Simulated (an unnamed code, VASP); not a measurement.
**TaF3: VASP beside the unnamed code**

```xyz
4
Lattice="3.9650 0.0000 0.0000 0.0000 3.9650 0.0000 0.0000 0.0000 3.9650" Properties=species:S:1:pos:R:3 pbc="T T T"
Ta    0.0000    0.0000    0.0000
F     1.9825    0.0000    0.0000
F     0.0000    1.9825    0.0000
F     0.0000    0.0000    1.9825
```

Alike in both runs: task relaxation of cell and atoms; functional r2SCAN; k mesh 5 × 5 × 5; no spin polarisation; Hubbard terms Ta d U = 4.0 eV.

```csv
,VASP,unnamed code
version,VASP 6.6.1,unnamed code
potentials or method,"VASP PAW PBE potentials, release 64 (Ta_sv_GW, F)",PAW plane waves
plane-wave cutoff (eV),770,500
occupations,"fermi-dirac, width 0.1 eV",fermi-dirac
valence electrons in the cell,34,34
```

The unnamed code gave:

```
gap on the k mesh at the Fermi level, each at its own relaxed structure (eV)  : none
relaxed volume (Å³/atom)                                                      : 17.41
relaxed length of the cell vector where the two differ most in proportion (Å) : 4.114
```

Q: What did VASP give for the same quantities?

A: gap on the k mesh at the Fermi level, each at its own relaxed structure (eV): none; relaxed volume (Å³/atom): 17.59; relaxed length of the cell vector where the two differ most in proportion (Å): 4.128.

VASP's potentials were made for PBE, not for r2SCAN. The programs project onto different local orbitals, so the same U acts differently, and such runs can settle in different states. A gap of «none» marks a metal or a gap that the smearing closes. The unnamed code's warnings: filled band counts differ across k points.

Spin-orbit coupling is off throughout.
